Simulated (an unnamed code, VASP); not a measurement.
# AlAs: VASP beside the unnamed code

```
As Al
1.0
     0.00000    2.83040    2.83040
     2.83040    0.00000    2.83040
     2.83040    2.83040    0.00000
As Al
1 1
Direct
  0.75000 0.75000 0.75000
  0.00000 0.00000 0.00000
```

Alike in both runs: task single point; functional PBE; k mesh 8 × 8 × 8; occupations gaussian, width 0.015 eV; no spin polarisation.

|  | VASP | unnamed code |
| --- | --- | --- |
| version | VASP 6.6.1 | unnamed code |
| potentials or method | VASP PAW PBE potentials, release 64 (As, Al) | unnamed-code PAW |
| plane-wave cutoff (eV) | 500 | 420 |
| valence electrons in the cell | 8 | 18 |

```tsv
	VASP	unnamed code	unnamed code less VASP
gap on the k mesh at the Fermi level (eV)	1.43	1.44	+0.010
least direct gap on the mesh (eV)	2.06	2.05	-0.007
pressure (GPa)	2.8	2.6	-0.19
```

VASP's potentials hold 8 valence electrons a cell and the unnamed code's 18, so a difference there can come from the potentials and not from the codes.

Run times:

- unnamed code: 4.2 s of wall time on 2 threads of an Intel Xeon at 2.5 GHz (Skylake/Cascade Lake), started by `dft run input.yaml --threads 2 --pin off --max-ram 5632MiB --backend cpu --events-out ev --progress --plain --runs-dir out`.

Each time is that of a single run on a shared host, so it is rough. A time includes anything else that the run computed. The unnamed code was a development build. These times show the scale of the cost.
